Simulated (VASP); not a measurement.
**TiSi: single point with PBEsol**

The system is TiSi.

```
Ti Si
1.0
     3.98890    0.00000    0.00000
     0.00000    1.89703    2.24646
     0.00000   -1.89703    2.24646
Ti Si
1 1
Direct
  0.00000 0.04484 0.04484
  0.50000 0.55666 0.55666
```

This cell differs from its parent crystal: strain +0.050 along x and y, +0.050 along z.

```
Program                : VASP 6.6.1
Task                   : single point
Functional             : PBEsol
Potentials or basis    : VASP PAW PBE potentials, release 64 (Ti_sv, Si)
Cutoff                 : 500 eV
k mesh                 : 12 × 18 × 18
Occupations            : gaussian, width 0.15 eV
Spin                   : no spin polarisation
Dipole correction      : no
Further INCAR settings : ALGO = Normal; EDIFF = 1e-06; NBANDS = 15
```

```yaml
Pressure: -18.0 GPa
Band_gap_on_the_k_mesh: zero (bands 8 and 9 overlap by 1.25 eV)
```

Stress tensor (GPa, compression positive):
```
-19.72   0.00   0.00
  0.00 -18.32   0.00
  0.00   0.00 -15.99
```

Levels at points of the mesh, in eV from the Fermi level:
```tsv
k point	band 4	band 5	band 6	band 7	band 8	band 9	band 10	band 11	band 12	band 13
(0.00, 0.00, 0.00)	-32.86	-10.78	-2.01	-1.56	-0.83	1.38	1.95	2.34	4.37	5.13
(0.50, 0.00, 0.00)	-32.86	-9.65	-5.94	-0.60	0.45	0.52	1.46	2.40	6.79	6.88
(0.00, 0.50, 0.00)	-32.88	-7.32	-5.58	-2.40	-0.71	1.43	1.90	3.48	4.40	4.91
(0.50, 0.50, 0.00)	-32.88	-7.37	-4.23	-2.49	-1.53	1.19	1.51	1.57	2.58	4.83
(0.00, 0.50, 0.50)	-33.16	-5.54	-3.41	-1.28	-0.95	-0.60	-0.13	2.06	2.73	3.39
(0.50, 0.50, 0.50)	-33.16	-4.19	-3.65	-3.21	-2.80	1.73	2.15	2.77	3.40	3.41
```

Wall time 3 min on 1 thread of Intel Xeon 8481C (shared host), peak memory 0.4 GiB.

Caveat: the cell differs from its parent crystal (strain +0.050 along x and y, +0.050 along z); the cell stands under tension; the PAW data sets were made with another functional, which shifts forces and pressure a little.
